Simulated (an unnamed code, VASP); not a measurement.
## One calculation of CsBr, two programs

```
Cs Br
1.0
     4.32925    0.00000    0.00000
     0.00000    4.32925    0.00000
     0.00000    0.00000    4.32925
Cs Br
1 1
Direct
  0.00000 0.00000 0.00000
  0.50000 0.50000 0.50000
```

Alike in both runs: task single point; functional PBEsol; k mesh 6 × 6 × 6; occupations gaussian, width 0.02 eV; no spin polarisation.

|  | VASP | unnamed code |
| --- | --- | --- |
| version | VASP 6.6.1 | unnamed code |
| potentials or method | VASP PAW PBE potentials, release 64 (Cs_sv, Br), cutoff 500 eV | scalar-relativistic, plane waves, PAW |
| valence electrons in the cell | 16 | 16 |

|  | VASP | unnamed code | unnamed code less VASP |
| --- | --- | --- | --- |
| gap on the k mesh at the Fermi level (eV) | 4.21 | 4.22 | +0.012 |
| least direct gap on the mesh (eV) | 4.22 | 4.23 | +0.009 |
| pressure (GPa) | -0.8 | -0.8 | -0.05 |

VASP's potentials were made for PBE, not for PBEsol.

Neither program's run includes spin-orbit coupling.
